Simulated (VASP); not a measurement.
Write the native input for VASP 6.6.1 that does the following.

* Task: single point
* Functional: PBEsol
* Potentials or basis: VASP PAW PBE potentials, release 64 (Ga_d, Sb)
* Cutoff: 520 eV
* k mesh: 3 × 3 × 3
* Occupations: gaussian, width 0.02 eV
* Spin: no spin polarisation
* Dipole correction: no
* Further INCAR settings: ALGO = Normal; EDIFF = 1e-07; NBANDS = 16

The structure of GaSb lies in POSCAR:

```
GaSb
1.0
   -0.0043400000      3.0685300000      3.0725500000
    3.0814400000      0.0152100000      3.0530000000
    3.0687600000      3.0363000000      0.0278900000
Ga Sb
1 1
Direct
    0.9977181797      0.0012897596      0.9976320467
    0.2385500000      0.2593200000      0.2509600000
```

One way to write it, as run:

INCAR

```
PREC     = Accurate       # precision mode
ENCUT    = 520            # plane-wave cutoff, eV
EDIFF    = 1E-7           # SCF threshold, eV
ISMEAR   = 0              # smearing method
SIGMA    = 0.02           # smearing width, eV
LREAL    = False          # projectors in reciprocal space
LASPH    = True           # aspherical terms in the spheres
NELM     = 100            # most SCF steps
ALGO     = Normal         # electronic algorithm
ISIF     = 2              # what is computed and relaxed
LWAVE    = False          # write WAVECAR
LCHARG   = False          # write CHGCAR
GGA      = PS             # functional
NBANDS   = 16             # bands
```

KPOINTS

```
regular mesh
0
Gamma
  3 3 3
```

Potentials or basis: VASP PAW PBE potentials, release 64 (Ga_d, Sb).

Run with:

```bash
$ cat potpaw_PBE.64/Ga_d/POTCAR potpaw_PBE.64/Sb/POTCAR > POTCAR
$ mpirun -np 1 vasp_std > vasp.out
```

It gave:

* Pressure: 2.4 GPa
* Largest force: 0.230 eV/Å
* Band gap on the k mesh: 0.05 eV, direct

Caveat: the k points lie up to 0.60 Å⁻¹ apart; the PAW data sets were made with another functional, which shifts forces and pressure a little; spin-orbit coupling is left out, which moves the levels of the heavy elements.

It took 30 s on 1 thread of Intel Xeon 6975P-C, with other jobs on the host, peak memory 0.15 GiB.
